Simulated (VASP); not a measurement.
Here is a VASP 6.6.1 calculation.

File INCAR:

```
SYSTEM = BP
PREC     = Accurate       ! precision mode
ENCUT    = 420            ! plane-wave cutoff, eV
EDIFF    = 1E-6           ! SCF threshold, eV
ISMEAR   = 0              ! smearing method
SIGMA    = 0.04           ! smearing width, eV
LREAL    = .False.        ! projectors in reciprocal space
LASPH    = .True.         ! aspherical terms in the spheres
NELM     = 120            ! most SCF steps
ALGO     = Normal         ! electronic algorithm
ISIF     = 2              ! what is computed and relaxed
LWAVE    = .False.        ! write WAVECAR
LCHARG   = .False.        ! write CHGCAR
LDIPOL   = .True.       
IDIPOL   = 3            
DIPOL    = 0.5 0.5 0.649
GGA      = CA             ! functional
NBANDS   = 11             ! bands
GGA_COMPAT= .False.      
NELMDL   = -8
```

The input KPOINTS:

```
Automatic mesh
0
Gamma
  12 12 1
  0 0 0
```

The input POSCAR:

```
BP
1.0
    3.1494500013      0.0000000000      0.0000000000
   -1.5747250007      2.7275037091      0.0000000000
    0.0000000000      0.0000000000     21.1200000000
B P
1 1
Direct
    0.3333333333      0.6666666667      0.6493537562
    0.0000000000      0.0000000000      0.6481801152
```

Potentials or basis: VASP PAW LDA potentials, release 64 (B, P).

The run is started by

```console
$ cat potpaw_LDA.64/B/POTCAR potpaw_LDA.64/P/POTCAR > POTCAR
$ mpirun -np 1 vasp_std > vasp.out
```

Question: Predict the band gap on the k mesh.

Answer: 0.79 eV.

Question: Estimate the largest force.

Answer: 0.069 eV/Å.

Forces on the atoms (eV/Å):
```
B    0.000  0.000 -0.069
P    0.000  0.000  0.069
```

Caveat: semilocal functionals underestimate gaps, and a narrow one can read as zero.

Time and hardware: the LDA single point behind this (2 atoms in its input) took 93 s (wall time) on one MPI rank of Intel Xeon 8259CL. The host was shared with other jobs, which can slow a run.
